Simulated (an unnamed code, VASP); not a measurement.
**WSe2: VASP beside the unnamed code**

```xyz
6
Lattice="3.3151 0.0000 0.0000 -1.6576 2.8710 0.0000 0.0000 0.0000 13.7289" Properties=species:S:1:pos:R:3 pbc="T T T"
W     1.6576    0.9570   10.2967
W     0.0000    1.9140    3.4322
Se    0.0000    1.9140   11.9586
Se    1.6576    0.9570    5.0942
Se    0.0000    1.9140    8.6348
Se    1.6576    0.9570    1.7703
```

Alike in both runs: functional r2SCAN; k mesh 12 × 12 × 2; occupations gaussian, width 0.02 eV; no spin polarisation.

The unnamed code relaxed the structure, and its values are those at the end. VASP's run is a single point on that final structure, the one shown.

```csv
,VASP,unnamed code
version,VASP 6.6.1,unnamed code
potentials or method,"VASP PAW PBE potentials, release 64 (W_sv, Se)","scalar-relativistic, plane waves, PAW"
plane-wave cutoff (eV),520,500
valence electrons in the cell,52,92
```

The unnamed code gave:

```
gap on the k mesh at the Fermi level (eV) : 1.35
least direct gap on the mesh (eV)         : 1.59
pressure (GPa)                            : 0.0
rms of the force components (eV/Å)        : 0.002
```

Q: What did VASP give for the same quantities?

A: gap on the k mesh at the Fermi level (eV): 1.35; least direct gap on the mesh (eV): 1.58; pressure (GPa): 0.3; rms of the force components (eV/Å): 0.018.

VASP's potentials were made for PBE, not for r2SCAN. With one functional, cell and mesh, what is left measures potentials, basis and numerics. VASP's potentials hold 52 valence electrons a cell and the unnamed code's 92, so a difference there can come from the potentials and not from the codes.

Neither program's run includes spin-orbit coupling.

Run times:

|  | VASP | unnamed code |
| --- | --- | --- |
| wall time | not given | 62 s |
| run on | 1 core | 1 thread |
| processor | Intel Xeon 8259CL | Intel Xeon 6975P-C (Granite Rapids) |
| launch command | `mpirun -np 1 vasp_std > vasp.out` | `dft run input.yaml --threads 1 --pin off --max-ram 2560MiB --backend cpu --events-out ev --progress --plain --runs-dir out` |

Each run was timed once on a host shared with other jobs, which can slow it. The unnamed code's time covers its whole relaxation, of 4 steps. The unnamed code was a development build. These times show the scale of the cost.
